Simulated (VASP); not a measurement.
# Ti6C in VASP: further runs, part 2 of 2

VASP 6.6.1. The steps go on from the part before.

### 3 Single point, PBE

Contents of INCAR:

```
PREC = Accurate ; ENCUT = 520
EDIFF = 1E-6 ; ISMEAR = 0
SIGMA = 0.1 ; LREAL = F
LASPH = T ; NELM = 80
ALGO = Normal ; ISIF = 2
LWAVE = F ; LCHARG = F
LDIPOL = T ; IDIPOL = 3
DIPOL = 0.5 0.5 0.330 ; GGA = PE
NBANDS = 47
```

Contents of KPOINTS:

```
Automatic mesh
0
Gamma
  6 6 1
```

Contents of POSCAR:

```
Ti6C
1.0
    4.6037402166      0.0000000000      0.0000000000
   -2.3018701083      3.9869559800      0.0000000000
    0.0000000000      0.0000000000     19.9968207969
Ti C
6 1
Direct
    0.6666666667      0.3333333333      0.2000317971
    0.3333333333      0.6666666667      0.2470259940
    0.0000000000      0.0000000000      0.2940201911
    0.6666666667      0.3333333333      0.3353091166
    0.3333333333      0.6666666667      0.3717707096
    0.0000000000      0.0000000000      0.4249085834
    0.0000000000      0.4444444444      0.4354525224
```

Potentials or basis: VASP PAW PBE potentials, release 64 (Ti_sv, C).

Launch:

```
cat potpaw_PBE.64/Ti_sv/POTCAR potpaw_PBE.64/C/POTCAR > POTCAR
mpirun -np 1 vasp_std > vasp.out
```

OUTCAR:

```text
PREC = Accurate
   ENCUT = 520
   EDIFF = 1E-6
   ISMEAR = 0
   LREAL = F
   LASPH = T
   NELM = 80
   ISIF = 2
   GGA = PE

 ion  position               nearest neighbor table
   1  0.667  0.333  0.200-   4 2.71   2 2.82   2 2.82   2 2.82
   2  0.333  0.667  0.247-   5 2.49   1 2.82   1 2.82   1 2.82   3 2.82   3 2.82   3 2.82
   3  0.000  0.000  0.294-   6 2.62   4 2.78   4 2.78   4 2.78   2 2.82   2 2.82   2 2.82
   4  0.667  0.333  0.335-   7 2.42   1 2.71   5 2.76   5 2.76   5 2.76   3 2.78   3 2.78   3 2.78

   5  0.333  0.667  0.372-   7 1.86   2 2.49   4 2.76   4 2.76   4 2.76   6 2.86   6 2.86   6 2.86

   6  0.000  0.000  0.425-   7 2.06   3 2.62   5 2.86   5 2.86   5 2.86
   7  0.000  0.444  0.435-   5 1.86   6 2.06   4 2.42

  LATTYP: Found a hexagonal cell.
 ALAT       =     4.6037402166
 C/A-ratio  =     4.3436032131

  Lattice vectors:

 A1 = (   4.6037402166,   0.0000000000,   0.0000000000)
 A2 = (  -2.3018701083,   3.9869559800,   0.0000000000)
 A3 = (   0.0000000000,   0.0000000000,  19.9968207969)

Analysis of symmetry for initial positions (statically):
=====================================================================
 Subroutine PRICEL returns:
 Original cell was already a primitive cell.

 Routine SETGRP: Setting up the symmetry group for a
 hexagonal supercell.

 Subroutine GETGRP returns: Found  1 space group operations
 (whereof  1 operations were pure point group operations)
 out of a pool of 24 trial point group operations.

The static configuration has the point symmetry C_1 .

Analysis of symmetry for dynamics (positions and initial velocities):
=====================================================================
 Subroutine PRICEL returns:
 Original cell was already a primitive cell.

 Routine SETGRP: Setting up the symmetry group for a
 hexagonal supercell.
[... 137 lines left out ...]
   AEXX    =    0.0000 exact exchange contribution
   IVDW    =     0    specifies the selected vdW correction
   LEPSILON=     F    determine dielectric tensor
   LRPA    =     F    only Hartree local field effects (RPA)
 non-spin polarized calculation
 Gauss-broadening in eV      SIGMA  =   0.10
  energy-cutoff  :      520.00
  volume of cell :      367.04
 maximum number of plane-waves:      9981
 NGX is ok and might be reduce to    36

 dipolmoment           0.000000      0.000000     -0.320492 electrons x Angstroem

 number of electron      75.9999980 magnetization

 dipolmoment           0.000000      0.000000      0.075802 electrons x Angstroem

 Free energy of the ion-electron system (eV)
  ---------------------------------------------------
  ext. energy  EPLUGINS =         0.00000000
  ---------------------------------------------------
  free energy    TOTEN  =       -50.62383827 eV

  energy without entropy =      -50.55975658  energy(sigma->0) =      -50.59179743

 E-fermi :  -0.1645     XC(G=0):  -4.4458

 val. band max:       -0.1711646301   @ k =   0.5000   0.5000   0.0000
 cond. band min:      -0.1472967014   @ k =   0.1667   0.0000   0.0000
 fundamental gap:      0.0238679287
 Fermi energy:        -0.1645425101

 k-point     1 :       0.0000    0.0000    0.0000
  band No.  band energies     occupation
      1     -57.2385      2.00000
      2     -57.1091      2.00000
      3     -56.6531      2.00000
      4     -56.5659      2.00000
      5     -56.4799      2.00000
      6     -56.1812      2.00000
[... 989 lines left out ...]
     46       1.1814      0.00000
     47       1.3067      0.00000

------------------------ aborting loop because EDIFF is reached ----------------------------------------

 vacuum level on the upper side and lower side of the slab       (xc-potential included)         0.241        -0.491

  FORCE on cell =-STRESS in cart. coord.  units (eV):
  Direction    XX          YY          ZZ          XY          YZ          ZX
  --------------------------------------------------------------------------------------
  -------------------------------------------------------------------------------------
  Total       -1.5142042     -3.2469109      1.9844026      2.3132161     -1.4931170     -1.6465591
  in kB       -6.6097013    -14.1731948      8.6621792     10.0974933     -6.5176530     -7.1874479
  external PRESSURE =      -4.0402390 kB  Pullay stress =       0.0000000 kB

 VOLUME and BASIS-vectors are now :
 -----------------------------------------------------------------------------
  energy-cutoff  :      520.00
  volume of cell :      367.04
      direct lattice vectors                 reciprocal lattice vectors
     4.603740217  0.000000000  0.000000000     0.217214689  0.125408959  0.000000000
    -2.301870108  3.986955980  0.000000000     0.000000000  0.250817918  0.000000000
     0.000000000  0.000000000 19.996820797     0.000000000  0.000000000  0.050007949

 POSITION                                       TOTAL-FORCE (eV/Angst)
 -----------------------------------------------------------------------------------
      2.30187      1.32899      4.00000         0.035926      0.040283      0.093821
     -0.00000      2.65797      4.93973        -0.096212     -0.140822      0.228730
      0.00000      0.00000      5.87947         0.008890     -0.127460     -1.487835
      2.30187      1.32899      6.70512         0.609613      0.419135      0.658494
     -0.00000      2.65797      7.43423         0.467438      1.080007     -0.506023
      0.00000      0.00000      8.49682        -0.005628     -0.095865      0.986714
     -1.02305      1.77198      8.70767        -1.020027     -1.175277      0.026099
 -----------------------------------------------------------------------------------
    total drift:                               -0.000103      0.000034      0.000068

  FREE ENERGIE OF THE ION-ELECTRON SYSTEM (eV)
  ---------------------------------------------------
  free  energy   TOTEN  =       -50.6238382723 eV

  energy  without entropy=      -50.5597565818  energy(sigma->0) =      -50.59179743

 vacuum level on the upper side and lower side of the slab         3.895         3.120
```

It took 36 min on 1 thread of AMD EPYC, shared host; peak memory 0.55 GiB.

Results:

```
Free energy            : -50.6238 eV
Largest force          : 1.556 eV/Å
Band gap on the k mesh : zero (bands 38 and 39 overlap by 0.16 eV)
```

Forces on the atoms (eV/Å):
```
Ti   0.036  0.040  0.094
Ti  -0.096 -0.141  0.229
Ti   0.009 -0.127 -1.488
Ti   0.610  0.419  0.658
Ti   0.467  1.080 -0.506
Ti  -0.006 -0.096  0.987
C   -1.020 -1.175  0.026
```

The gap in the log of VASP goes by the Fermi energy; the results here count the filled bands.